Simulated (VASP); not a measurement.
Here is a VASP 6.6.1 calculation.

INCAR

```
PREC     = Accurate       # precision mode
ENCUT    = 500            # plane-wave cutoff, eV
EDIFF    = 1E-6           # SCF threshold, eV
ISMEAR   = 0              # smearing method
SIGMA    = 0.02           # smearing width, eV
LREAL    = False          # projectors in reciprocal space
LASPH    = True           # aspherical terms in the spheres
NELM     = 120            # most SCF steps
ALGO     = Normal         # electronic algorithm
ISIF     = 2              # what is computed and relaxed
LWAVE    = False          # write WAVECAR
LCHARG   = False          # write CHGCAR
GGA      = PE             # functional
NBANDS   = 11             # bands
GGA_COMPAT= False
```

File KPOINTS:

```
regular mesh
0
Gamma
  12 12 12
```

POSCAR

```
Si
1.0
    0.0000000000      2.7887550392      2.7887550392
    2.7887550392      0.0000000000      2.7887550392
    2.7887550392      2.7887550392      0.0000000000
Si
2
Direct
    0.7500000000      0.7500000000      0.7500000000
    0.5000000000      0.5000000000      0.5000000000
```

Potentials or basis: VASP PAW PBE potentials, release 64 (Si).

Command:

```sh
$ cat potpaw_PBE.64/Si/POTCAR > POTCAR
$ mpirun -np 1 vasp_std > vasp.out
```

Q: Predict the pressure.

A: -4.6 GPa.

Q: What does it give for the band gap on the k mesh?

A: 0.71 eV (least direct gap 2.39 eV).

Caveat: the cell stands under tension. A k mesh can miss the band edges.

Timing: the PBE single point behind this (2 atoms in its input) took 29 s (wall time) on one MPI rank of Intel Xeon 8481C. The host was shared with other jobs.
